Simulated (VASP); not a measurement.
# SbS2: relaxation of cell and atoms with PBE

SbS2:

```xyz
6
Lattice="5.0977 -2.6646 0.0000 5.0977 2.6646 0.0000 0.0000 0.0000 5.1787" Properties=species:S:1:pos:R:3 pbc="T T T"
Sb    5.0977   -1.1013    3.8840
Sb    5.0977    1.1013    1.2947
S     6.4540   -1.1445    1.2947
S     3.7414   -1.1445    1.2947
S     6.4540    1.1445    3.8840
S     3.7414    1.1445    3.8840
```

| Quantity | Value |
| --- | --- |
| Program | VASP 6.6.1 |
| Task | relaxation of cell and atoms |
| Functional | PBE |
| Potentials or basis | VASP PAW PBE potentials, release 64 (Sb, S) |
| Cutoff | 600 eV |
| k mesh | 8 × 8 × 8 |
| Occupations | gaussian, width 0.1 eV |
| Spin | no spin polarisation |
| Dipole correction | no |
| Further INCAR settings | ALGO = Normal; EDIFF = 1e-07; IBRION = 2; EDIFFG = -0.01; NSW = 100; ISIF = 3 |

| Item | Value |
| --- | --- |
| Relaxed volume | 23.38 Å³/atom |
| Relaxed cell | a = 5.747 Å, b = 5.747 Å, c = 5.172 Å, α = 90.00°, β = 90.00°, γ = 55.22° |
| Space group after relaxing (to 0.1 Å) | Cmcm (No. 63) |
| Energy gained by relaxing | 0.0 meV/atom |
| Ionic steps | 6 |
| Pressure after relaxing | 0.0 GPa |
| Largest force after relaxing | 0.005 eV/Å |
| Band gap on the k mesh | zero (bands 17 and 18 overlap by 0.88 eV) |

Forces on the atoms (eV/Å):
```
Sb   0.000 -0.005  0.000
Sb   0.000  0.005  0.000
S    0.002  0.000  0.000
S   -0.002  0.000  0.000
S    0.002  0.000  0.000
S   -0.002  0.000  0.000
```

The path:
```tsv
step	energy change (eV)	largest force (eV/Å)	pressure (GPa)	volume (Å³)
1	0.0000	0.0251	-0.18	140.68
2	-0.0001	0.0322	0.11	140.16
3	-0.0002	0.0157	0.00	140.36
4	-0.0002	0.0151	0.00	140.36
5	-0.0003	0.0117	0.00	140.34
6	-0.0003	0.0052	0.00	140.30
```

Final structure:
```
CELL_PARAMETERS angstrom
5.09227 -2.66345 0.00000
5.09227 2.66345 0.00000
0.00000 0.00000 5.17207
ATOMIC_POSITIONS crystal
Sb 0.70694 0.29306 0.75000
Sb 0.29306 0.70694 0.25000
S 0.84765 0.41814 0.25000
S 0.58186 0.15235 0.25000
S 0.41814 0.84765 0.75000
S 0.15235 0.58186 0.75000
```

Levels at points of the mesh, in eV from the Fermi level:
```csv
k point,band 15,band 16,band 17,band 18,band 19,band 20
"(0.00, 0.00, 0.00)",-2.15,-1.30,-1.05,-0.09,1.43,1.75
"(0.50, 0.00, 0.00)",-1.46,-0.95,0.01,0.14,1.56,2.42
"(0.50, 0.50, 0.00)",-1.75,-0.90,-0.46,-0.27,1.10,1.70
"(0.00, 0.00, 0.50)",-1.56,-1.56,0.60,0.60,2.00,2.00
"(0.50, 0.00, 0.50)",-0.69,-0.69,-0.04,-0.04,1.29,1.29
"(0.50, 0.50, 0.50)",-1.27,-1.27,-0.10,-0.10,1.44,1.44
```

Wall time 8.7 min on 1 thread of Intel(R) Xeon(R) 6975P-C (Granite Rapids), with other jobs on the host, peak memory 0.55 GiB.

Caveat: spin-orbit coupling is left out, which moves the levels of the heavy elements.
